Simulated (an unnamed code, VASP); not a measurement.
SrAg2B2 in VASP and in the unnamed code

```
CELL_PARAMETERS angstrom
3.57766 -2.07714 0.00000
3.57766 2.07714 0.00000
-2.32625 0.00000 5.95001
ATOMIC_POSITIONS crystal
Sr 0.00000 0.00000 0.50000
Ag 0.20764 0.20764 0.12140
Ag 0.79236 0.79236 0.87860
B 0.45241 0.45241 0.86283
B 0.54759 0.54759 0.13717
```

Change from the starting cell: species swapped into the CaIn2N2 type (C2/m, No. 12).

Alike in both runs: task relaxation of cell and atoms; functional PBE; k mesh 6 × 6 × 4; occupations gaussian, width 0.1 eV; no spin polarisation.

```csv
,VASP,unnamed code
version,VASP 6.6.1,unnamed code
potentials or method,"VASP PAW PBE potentials, release 64 (Sr_sv, Ag, B)","scalar-relativistic, plane waves, PAW"
plane-wave cutoff (eV),600,420
valence electrons in the cell,38,54
```

VASP gave:

```
gap on the k mesh at the Fermi level, each at its own relaxed structure (eV)  : none
relaxed volume (Å³/atom)                                                      : 17.70
relaxed length of the cell vector where the two differ most in proportion (Å) : 6.398
```

Estimate the unnamed code's values.

gap on the k mesh at the Fermi level, each at its own relaxed structure (eV): none; relaxed volume (Å³/atom): 17.69; relaxed length of the cell vector where the two differ most in proportion (Å): 6.389.

A gap of «none» marks a metal or a gap that the smearing closes. VASP's potentials hold 38 valence electrons a cell and the unnamed code's 54, so a difference there can come from the potentials and not from the codes.

Run times:

- unnamed code: 9.5 s of wall time on 1 thread of an Intel Xeon Platinum 8488C (Sapphire Rapids), started by `dft run input.yaml --threads 1 --pin off --max-ram 2560MiB --backend cpu --events-out ev --progress --plain --runs-dir out`.

Each time is that of a single run on a host shared with other jobs, which can slow it. The unnamed code's time covers its whole relaxation, of 2 steps. The unnamed code was a development build. These times show the scale of the cost.
